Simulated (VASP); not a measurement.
Ti: single point with PBE+D3(BJ)

System: Ti, a slab with vacuum.

```xyz
12
Lattice="5.9000 0.0000 0.0000 2.9500 5.1095 0.0000 0.0000 0.0000 15.6846" Properties=species:S:1:pos:R:3 pbc="T T T"
Ti    0.0000    0.0000    1.0000
Ti    2.9500    0.0000    1.0000
Ti    1.4750    2.5548    1.0000
Ti    4.4250    2.5548    1.0000
Ti   -0.3106    1.5110    3.1724
Ti    2.8302    1.5463    3.1664
Ti    1.4526    3.9956    3.2270
Ti    4.4379    4.0699    3.0366
Ti   -0.1259    0.1207    5.5220
Ti    2.6653   -0.0335    5.3800
Ti    1.0083    2.5252    5.5441
Ti    4.1952    2.5919    5.3948
```

```
Program             : VASP 6.6.1
Task                : single point
Functional          : PBE
Dispersion          : D3(BJ)
Potentials or basis : VASP PAW PBE potentials, release 64 (Ti_sv)
Cutoff              : 400 eV
k mesh              : 2 × 2 × 1
Occupations         : fermi-dirac, width 0.05 eV
Spin                : no spin polarisation
```

```json
{"Largest force": "1.405 eV/Å", "Band gap on the k mesh": "zero (bands 72 and 73 overlap by 0.68 eV)", "Dispersion energy per atom": "-0.405 eV"}
```

Forces in eV/Å, atoms in the order of the input:
```
Ti  -0.199 -0.169 -0.052
Ti   0.401 -0.038 -0.042
Ti  -0.340 -0.215  0.344
Ti  -0.395 -0.309 -0.641
Ti   1.370  0.021  0.311
Ti  -0.522  0.126  0.173
Ti  -0.114  0.701  0.079
Ti  -0.548  0.346  1.049
Ti  -0.200 -0.336 -0.414
Ti   0.300 -0.033 -0.211
Ti   0.315 -0.158 -0.251
Ti  -0.068  0.063 -0.344
```

Levels at points of the mesh, in eV from the Fermi level:
```csv
k point,band 71,band 72,band 73,band 74,band 75,band 76
"(0.00, 0.00, 0.00)",0.19,0.60,0.61,0.72,0.75,0.79
"(0.50, 0.00, 0.00)",-0.10,-0.08,-0.05,0.04,0.09,0.21
"(0.50, 0.50, 0.00)",-0.18,-0.11,-0.05,0.03,0.07,0.18
"(0.00, 0.50, 0.00)",-0.17,-0.09,-0.08,-0.05,0.07,0.10
```

It took 6.4 min on 1 thread of Intel(R) Xeon(R) Processor (Emerald Rapids), with other jobs on the host, peak memory 0.46 GiB.

Caveat: the k points lie up to 0.61 Å⁻¹ apart, too coarse for converged energies and pressures of a metal; the atoms stand as in a frame of molecular dynamics; there is no dipole correction, which matters where the two faces differ.
